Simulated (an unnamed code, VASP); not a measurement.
# Ni in VASP and in the unnamed code

INCAR

```
ALGO = Normal
EDIFF = 1E-6
ENCUT = 600
GGA_COMPAT = F
ISIF = 2
ISMEAR = -1
LASPH = T
LCHARG = F
LREAL = F
LWAVE = F
NBANDS = 11
NELM = 120
PREC = Accurate
SIGMA = 0.6
```

KPOINTS

```
k-points
0
Gamma
  16 16 16
```

Contents of POSCAR:

```
Ni
1.0
    0.0000000000      1.7104399105      1.7104399105
    1.7104399105      0.0000000000      1.7104399105
    1.7104399105      1.7104399105      0.0000000000
Ni
1
Direct
    0.0000000000      0.0000000000      0.0000000000
```

Input for the unnamed code:

```yaml
crystal:
  lattice:
    - [0.0, 1.7104399105, 1.7104399105]
    - [1.7104399105, 0.0, 1.7104399105]
    - [1.7104399105, 1.7104399105, 0.0]
  atoms:
    - { symbol: Ni, position: [0.0, 0.0, 0.0] }
hamiltonian:
  xc: lda
  pseudopotentials:
    kind: paw
    paw:
      Ni: "pseudopotentials/Ni.paw"
basis:
  ecutwfc: 420
  fft_grid_basis: typed
kpoints:
  mp_grid: { grid: [16, 16, 16], shift: [0, 0, 0] }
magnetization:
  spin_polarized: false
scf:
  occupations: { method: fermi_dirac, width: 0.6 }
  lower_state_search: "off"
output:
  stress: true
```

Alike in both runs: task single point; functional LDA; k mesh 16 × 16 × 16; occupations fermi-dirac, width 0.6 eV; no spin polarisation.

|  | VASP | unnamed code |
| --- | --- | --- |
| version | VASP 6.6.1 | unnamed code |
| potentials or method | VASP PAW LDA potentials, release 64 (Ni), cutoff 600 eV | plane waves (420 eV) with PAW, scalar-relativistic |
| valence electrons in the cell | 10 | 18 |

|  | VASP | unnamed code | unnamed code less VASP |
| --- | --- | --- | --- |
| pressure (GPa) | 9.8 | 10.1 | +0.26 |

LDA's correlation is that of Perdew and Zunger in VASP and of Perdew and Wang (1992) in the unnamed code. VASP's potentials hold 10 valence electrons a cell and the unnamed code's 18, so a difference there can come from the potentials and not from the codes.

Run times:

|  | VASP | unnamed code |
| --- | --- | --- |
| wall time | not given | 0.93 s |
| run on | 1 core | 2 threads |
| processor | Intel Xeon 8259CL | Arm Neoverse V1 |
| launch command | `mpirun -np 1 vasp_std > vasp.out` | `dft run input.yaml --threads 2 --pin off --max-ram 5120MiB --backend cpu --events-out ev --progress --plain --runs-dir out` |

Each time is that of a single run on a host shared with other jobs, which can slow it. A time includes anything else that the run computed. The unnamed code was a development build.
